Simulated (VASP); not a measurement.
# MgSe (Fm-3m) in VASP: notebook

MgSe is run at these levels: PBE; tasks: single point.

All numbers are computed with VASP 6.6.1; they aren't measurements. Logs are shortened: lines on timing, memory, paths and dates and some standing lists are left out, and cuts for length are marked.

**1. The cell of the first run**

Symmetry: Fm-3m, No. 225, cubic system. Conventional cell: a = 5.414 Å, b = 5.414 Å, c = 5.414 Å, α = 90.00°, β = 90.00°, γ = 90.00°. Se (site symmetry m-3m) has 6 Mg at 2.71 Å within 3.6 Å. Mg (site symmetry m-3m) has 6 Se at 2.71 Å within 3.6 Å.

**2. Single point, PBE (volume scaled by 0.98)**

Input file INCAR:

```
PREC = Accurate ; ENCUT = 600
EDIFF = 1E-6 ; ISMEAR = -1
SIGMA = 0.05 ; LREAL = F
LASPH = T ; NELM = 120
ALGO = Normal ; ISIF = 2
LWAVE = F ; LCHARG = T
GGA = PE ; LELF = T
LVHAR = T ; NBANDS = 11
GGA_COMPAT = F
```

Input file KPOINTS:

```
regular mesh
0
Gamma
  8 8 8
```

Input file POSCAR:

```
MgSe
1.0
    0.0000000000      2.7072075025      2.7072075025
    2.7072075025      0.0000000000      2.7072075025
    2.7072075025      2.7072075025      0.0000000000
Se Mg
1 1
Direct
    0.5000000000      0.5000000000      0.5000000000
    0.0000000000      0.0000000000      0.0000000000
```

Potentials or basis: VASP PAW PBE potentials, release 64 (Se, Mg).

Run with:

```console
$ cat potpaw_PBE.64/Se/POTCAR potpaw_PBE.64/Mg/POTCAR > POTCAR
$ mpirun -np 1 vasp_std > vasp.out
```

OUTCAR:

```text
PREC = Accurate
   ENCUT = 600
   EDIFF = 1E-6
   ISMEAR = -1
   LREAL = F
   LASPH = T
   NELM = 120
   ISIF = 2
   GGA = PE

 ion  position               nearest neighbor table
   1  0.500  0.500  0.500-   2 2.71   2 2.71   2 2.71   2 2.71   2 2.71   2 2.71
   2  0.000  0.000  0.000-   1 2.71   1 2.71   1 2.71   1 2.71   1 2.71   1 2.71

  LATTYP: Found a face centered cubic cell.
 ALAT       =     5.4144150050

  Lattice vectors:

 A1 = (   0.0000000000,   2.7072075025,   2.7072075025)
 A2 = (   2.7072075025,   0.0000000000,   2.7072075025)
 A3 = (   2.7072075025,   2.7072075025,   0.0000000000)

Analysis of symmetry for initial positions (statically):
[... 33 lines left out ...]
                                     Primitive cell

  volume of cell :      39.6821

  direct lattice vectors                    reciprocal lattice vectors
     0.000000000  2.707207503  2.707207503    -0.184692160  0.184692160  0.184692160
     2.707207503  0.000000000  2.707207503     0.184692160 -0.184692160  0.184692160
     2.707207503  2.707207503  0.000000000     0.184692160  0.184692160 -0.184692160

  length of vectors
     3.828569566  3.828569566  3.828569566     0.319896204  0.319896204  0.319896204

  position of ions in fractional coordinates (direct lattice)
     0.500000000  0.500000000  0.500000000
     0.000000000  0.000000000  0.000000000

  ion indices of the primitive-cell ions
   primitive index   ion index
                 1           1
                 2           2

----------------------------------------------------------------------------------------

 KPOINTS: regular mesh

Automatic generation of k-mesh.
 Grid dimensions read from file:
 generate k-points for:    8    8    8

 Generating k-lattice:

  Cartesian coordinates                     Fractional coordinates (reciprocal lattice)
    -0.023086520  0.023086520  0.023086520     0.125000000  0.000000000  0.000000000
     0.023086520 -0.023086520  0.023086520     0.000000000  0.125000000  0.000000000
     0.023086520  0.023086520 -0.023086520     0.000000000  0.000000000  0.125000000

  Length of vectors
     0.039987026  0.039987026  0.039987026

  Shift w.r.t. Gamma in fractional coordinates (k-lattice)
     0.000000000  0.000000000  0.000000000

 Subroutine IBZKPT returns following result:
 ===========================================

 Found     29 irreducible k-points:
[... 42 lines left out ...]
   LSORBIT =      F    spin-orbit coupling
   LASPH  =      T    aspherical Exc in radial PAW
   ENCUT  =  600.0 eV  44.10 Ry    6.64 a.u.   7.65  7.65  7.65*2*pi/ulx,y,z
   NELM   =    120;   NELMIN=  2; NELMDL= -5     # of ELM steps
   EDIFF  = 0.1E-05   stopping-criterion for ELM
   LREAL  =      F    real-space projection
   EDIFFG = 0.1E-04   stopping-criterion for IOM
   NSW    =      0    number of steps for IOM
   IBRION =     -1    ionic relax: 0-MD 1-quasi-New 2-CG
   NFREE  =      0    steps in history (QN), initial steepest desc. (CG)
   ISIF   =      2    stress and relaxation
   ISYM   =      2    0-nonsym 1-usesym 2-fastsym
   POTIM  = 0.5000    time-step for ionic-motion
   TEBEG  =    0.0;   TEEND  =   0.0 temperature during run
   PSTRESS=    0.0 pullay stress
   NELECT =       8.0000    total number of electrons
   NUPDOWN=      -1.0000    fix difference up-down
   EMIN   =  10.00;   EMAX   =-10.00  energy-range for DOS
   EFERMI =   0.00;   METHOD = LEGACY
   ISMEAR =    -1;   SIGMA  =   0.05  broadening in eV -4-tet -1-fermi 0-gaus
   EFERMI_NEDOS =   21; number of points for ismear=-14 and -15
   IALGO  =     38    algorithm
   IMIX   =      4    mixing-type and parameters
     AMIX     =   0.40;   BMIX     =  1.00
     AMIX_MAG =   1.60;   BMIX_MAG =  1.00
  volume/ion in A,a.u.               =      19.84       133.89
  Fermi-wavevector in a.u.,A,eV,Ry     =   0.959931  1.814006 12.537323  0.921467
  Thomas-Fermi vector in A             =   2.089170
   LORBIT       =      0    0 simple, 1 ext, 2 COOP (PROOUT), +10 PAW based schemes
   GGA     = PE    functional components
   LHFCALC =     F    Hartree Fock is set to
   AEXX    =    0.0000 exact exchange contribution
   IVDW    =     0    specifies the selected vdW correction
   LEPSILON=     F    determine dielectric tensor
   LRPA    =     F    only Hartree local field effects (RPA)
 non-spin polarized calculation
  energy-cutoff  :      600.00
  volume of cell :       39.68
 maximum number of plane-waves:      1363
   NGX = 15   NGY = 15   NGZ = 15

 number of electron       7.9999999 magnetization

 Free energy of the ion-electron system (eV)
  ---------------------------------------------------
  ext. energy  EPLUGINS =         0.00000000
  ---------------------------------------------------
  free energy    TOTEN  =        -7.47028324 eV

  energy without entropy =       -7.47028324  energy(sigma->0) =       -7.47028324

 E-fermi :   4.3312     XC(G=0):  -9.5717

 val. band max:        3.4014838348   @ k =   0.0000   0.0000   0.0000
 cond. band min:       5.2374094472   @ k =   0.5000   0.5000   0.0000
 fundamental gap:      1.8359256125
 Fermi energy:         4.3311741393

 k-point     1 :       0.0000    0.0000    0.0000
  band No.  band energies     occupation
      1      -9.6572      2.00000
      2       3.4015      2.00000
      3       3.4015      2.00000
      4       3.4015      2.00000
      5       6.1372      0.00000
      6      10.8045      0.00000
      7      10.8045      0.00000
      8      10.8045      0.00000
      9      13.4074      0.00000
     10      13.4074      0.00000
     11      14.4028      0.00000
[... 309 lines left out ...]
 k-point    24 :      -0.3750    0.2500    0.1250
  band No.  band energies     occupation
      1      -8.3089      2.00000
      2      -1.1358      2.00000
      3       1.1077      2.00000
      4       2.1455      2.00000
      5       8.1912      0.00000
      6       8.8646      0.00000
      7      11.2329      0.00000
      8      12.5761      0.00000
      9      14.5523      0.00000
     10      15.3032      0.00000
     11      17.6198      0.00000

 [... further k-points ...]
[... 5 lines left out ...]
  --------------------------------------------------------------------------------------
  -------------------------------------------------------------------------------------
  Total        0.8317688      0.8317688      0.8317688      0.0000000      0.0000000     -0.0000000
  in kB       33.5829281     33.5829281     33.5829281      0.0000000      0.0000000     -0.0000000
  external PRESSURE =      33.5829281 kB  Pullay stress =       0.0000000 kB

 VOLUME and BASIS-vectors are now :
 -----------------------------------------------------------------------------
  energy-cutoff  :      600.00
  volume of cell :       39.68
      direct lattice vectors                 reciprocal lattice vectors
     0.000000000  2.707207503  2.707207503    -0.184692160  0.184692160  0.184692160
     2.707207503  0.000000000  2.707207503     0.184692160 -0.184692160  0.184692160
     2.707207503  2.707207503  0.000000000     0.184692160  0.184692160 -0.184692160

 POSITION                                       TOTAL-FORCE (eV/Angst)
 -----------------------------------------------------------------------------------
      2.70721      2.70721      2.70721        -0.000000     -0.000000     -0.000000
      0.00000      0.00000      0.00000         0.000000      0.000000      0.000000
 -----------------------------------------------------------------------------------
    total drift:                               -0.000000     -0.000000      0.000000

  FREE ENERGIE OF THE ION-ELECTRON SYSTEM (eV)
  ---------------------------------------------------
  free  energy   TOTEN  =        -7.4702832412 eV

  energy  without entropy=       -7.4702832408  energy(sigma->0) =       -7.47028324
```

Wall time 27 s (1 thread of Intel Xeon 8259CL, shared host); peak memory 0.18 GiB.

What came out:

- Free energy: -7.4703 eV
- Pressure: 3.4 GPa
- Band gap on the k mesh: 1.84 eV, indirect (least direct gap 2.74 eV)

Caveat: the cell differs from its parent crystal (volume scaled by 0.98). A k mesh can miss the band edges.

**3. Single point, PBE**

This run uses another cell than the first one, of 20.25 Å³/atom, 1.020 times its volume.

Input file INCAR:

```
PREC     = Accurate       # precision mode
ENCUT    = 600            # plane-wave cutoff, eV
EDIFF    = 1E-6           # SCF threshold, eV
ISMEAR   = -1             # smearing method
SIGMA    = 0.05           # smearing width, eV
LREAL    = F              # projectors in reciprocal space
LASPH    = T              # aspherical terms in the spheres
NELM     = 120            # most SCF steps
ALGO     = Normal         # electronic algorithm
ISIF     = 2              # what is computed and relaxed
LWAVE    = F              # write WAVECAR
LCHARG   = F              # write CHGCAR
GGA      = PE             # functional
NBANDS   = 11             # bands
GGA_COMPAT= F
```

Input file KPOINTS:

```
Automatic mesh
0
Gamma
  8 8 8
```

Input file POSCAR:

```
MgSe
1.0
    0.0000000000      2.7255000000      2.7255000000
    2.7255000000      0.0000000000      2.7255000000
    2.7255000000      2.7255000000      0.0000000000
Se Mg
1 1
Direct
    0.5000000000      0.5000000000      0.5000000000
    0.0000000000      0.0000000000      0.0000000000
```

Potentials or basis: VASP PAW PBE potentials, release 64 (Se, Mg).

Run with:

```console
$ cat potpaw_PBE.64/Se/POTCAR potpaw_PBE.64/Mg/POTCAR > POTCAR
$ mpirun -np 1 vasp_std > vasp.out
```

It took 26 s on 1 thread of Intel Xeon 8259CL, shared host; peak memory 0.18 GiB.

It converged, with:

```
Free energy            : -7.4835 eV
Pressure               : 1.9 GPa
Band gap on the k mesh : 1.80 eV, indirect (least direct gap 2.60 eV)
```

Levels at points of the mesh, in eV from the valence-band top:
| k point | band 1 | band 2 | band 3 | band 4 | band 5 | band 6 | band 7 | band 8 | band 9 |
| --- | --- | --- | --- | --- | --- | --- | --- | --- | --- |
| (0.00, 0.00, 0.00) | -12.94 | 0.00 | 0.00 | 0.00 | 2.60 | 7.41 | 7.41 | 7.41 | 9.97 |
| (0.50, 0.00, 0.00) | -11.82 | -4.95 | -0.58 | -0.58 | 3.83 | 6.10 | 6.10 | 8.63 | 11.45 |
| (0.50, 0.50, 0.00) | -11.50 | -4.27 | -1.79 | -1.79 | 1.80 | 3.96 | 11.75 | 12.19 | 12.19 |

A k mesh can miss the band edges.

**4. Single point, PBE (volume scaled by 1.06)**

Input file INCAR:

```
SYSTEM = MgSe
PREC = Accurate ; ENCUT = 600
EDIFF = 1E-6 ; ISMEAR = -1
SIGMA = 0.05 ; LREAL = .FALSE.
LASPH = .TRUE. ; NELM = 120
ALGO = Normal ; ISIF = 2
LWAVE = .FALSE. ; LCHARG = .FALSE.
GGA = PE ; NBANDS = 11
GGA_COMPAT = .FALSE.
```

Input file KPOINTS:

```
regular mesh
0
G
  8 8 8
  0 0 0
```

Input file POSCAR:

```
MgSe
1.0
    0.0000000000      2.7789547475      2.7789547475
    2.7789547475      0.0000000000      2.7789547475
    2.7789547475      2.7789547475      0.0000000000
Se Mg
1 1
Direct
    0.5000000000      0.5000000000      0.5000000000
    0.0000000000      0.0000000000      0.0000000000
```

Potentials or basis: VASP PAW PBE potentials, release 64 (Se, Mg).

Run with:

```console
$ cat potpaw_PBE.64/Se/POTCAR potpaw_PBE.64/Mg/POTCAR > POTCAR
$ mpirun -np 1 vasp_std > vasp.out
```

OUTCAR:

```text
SYSTEM = MgSe
   PREC = Accurate
   ENCUT = 600
   EDIFF = 1E-6
   ISMEAR = -1
   LREAL = .FALSE.
   LASPH = .TRUE.
   NELM = 120
   ISIF = 2
   GGA = PE

 ion  position               nearest neighbor table
   1  0.500  0.500  0.500-   2 2.78   2 2.78   2 2.78   2 2.78   2 2.78   2 2.78
   2  0.000  0.000  0.000-   1 2.78   1 2.78   1 2.78   1 2.78   1 2.78   1 2.78

  LATTYP: Found a face centered cubic cell.
 ALAT       =     5.5579094950

  Lattice vectors:

[... 512 lines left out ...]
      5       7.3455      0.00000
      6       8.0520      0.00000
      7      10.3073      0.00000
      8      11.5365      0.00000
      9      13.5910      0.00000
     10      14.0947      0.00000
     11      16.5558      0.00000

 [... further k-points ...]
[... 5 lines left out ...]
  --------------------------------------------------------------------------------------
  -------------------------------------------------------------------------------------
  Total       -0.4467719     -0.4467719     -0.4467719      0.0000000      0.0000000      0.0000000
  in kB      -16.6771571    -16.6771571    -16.6771571      0.0000000      0.0000000      0.0000000
  external PRESSURE =     -16.6771571 kB  Pullay stress =       0.0000000 kB

 VOLUME and BASIS-vectors are now :
 -----------------------------------------------------------------------------
  energy-cutoff  :      600.00
  volume of cell :       42.92
      direct lattice vectors                 reciprocal lattice vectors
     0.000000000  2.778954747  2.778954747    -0.179923765  0.179923765  0.179923765
     2.778954747  0.000000000  2.778954747     0.179923765 -0.179923765  0.179923765
     2.778954747  2.778954747  0.000000000     0.179923765  0.179923765 -0.179923765

 POSITION                                       TOTAL-FORCE (eV/Angst)
 -----------------------------------------------------------------------------------
      2.77895      2.77895      2.77895         0.000000     -0.000000      0.000000
      0.00000      0.00000      0.00000        -0.000000      0.000000     -0.000000
 -----------------------------------------------------------------------------------
    total drift:                               -0.000000     -0.000000      0.000000

  FREE ENERGIE OF THE ION-ELECTRON SYSTEM (eV)
  ---------------------------------------------------
  free  energy   TOTEN  =        -7.4839693379 eV

  energy  without entropy=       -7.4839693364  energy(sigma->0) =       -7.48396934
```

OSZICAR:

```text
N       E                     dE             d eps       ncg     rms          rms(c)
DAV:   1     0.259398580571E+02    0.25940E+02   -0.37769E+03   654   0.665E+02
DAV:   2    -0.598266330767E+01   -0.31923E+02   -0.29831E+02   766   0.959E+01
DAV:   3    -0.779801593820E+01   -0.18154E+01   -0.18100E+01   811   0.253E+01
DAV:   4    -0.780867930759E+01   -0.10663E-01   -0.10662E-01   727   0.216E+00
DAV:   5    -0.780874146104E+01   -0.62153E-04   -0.62153E-04   750   0.174E-01    0.290E+00
DAV:   6    -0.752953099889E+01    0.27921E+00   -0.51102E-01   692   0.260E+00    0.180E+00
DAV:   7    -0.748490472915E+01    0.44626E-01   -0.21563E-01   731   0.183E+00    0.923E-01
DAV:   8    -0.748408743833E+01    0.81729E-03   -0.11121E-02   695   0.554E-01    0.256E-01
DAV:   9    -0.748396349889E+01    0.12394E-03   -0.35263E-04   710   0.964E-02    0.127E-01
DAV:  10    -0.748397261949E+01   -0.91206E-05   -0.17797E-04   716   0.556E-02    0.251E-02
DAV:  11    -0.748396911573E+01    0.35038E-05   -0.20925E-05   722   0.184E-02    0.682E-03
DAV:  12    -0.748396933794E+01   -0.22220E-06   -0.80232E-07   447   0.509E-03
   1 F= -.74839693E+01 E0= -.74839693E+01  d E =-.152388E-08
```

stdout:

```text
POSCAR found type information on POSCAR SeMg
 POSCAR found :  2 types and       2 ions
 scaLAPACK will be used
 LDA part: xc-table for (Slater+PW92), standard interpolation
 POSCAR, INCAR and KPOINTS ok, starting setup
 FFT: planning ... GRIDC
 FFT: planning ... GRID_SOFT
 FFT: planning ... GRID
 WAVECAR not read
 entering main loop
```

It took 25 s on 1 thread of Intel Xeon 8259CL, shared host; peak memory 0.18 GiB.

Results:

* Free energy: -7.4840 eV
* Pressure: -1.7 GPa
* Band gap on the k mesh: 1.70 eV, indirect (least direct gap 2.22 eV)

Caveat: the cell differs from its parent crystal (volume scaled by 1.06).

**5. The runs side by side**

```csv
cell,gap on the mesh (eV),pressure (GPa)
"a = 3.829 Å, angles 60.0°, 2 atoms",1.84,3.4
"a = 3.854 Å, angles 60.0°, 2 atoms",1.80,1.9
"a = 3.930 Å, angles 60.0°, 2 atoms",1.70,-1.7
```

Alike in all rows: task single point; level PBE; potentials or basis VASP PAW PBE potentials, release 64 (Se, Mg); no spin polarisation; k mesh 8 × 8 × 8; cutoff (eV) 600; smearing fermi-dirac 0.05 eV.

Total energies depend on the potentials used, so only differences within one code and one set of settings carry meaning.
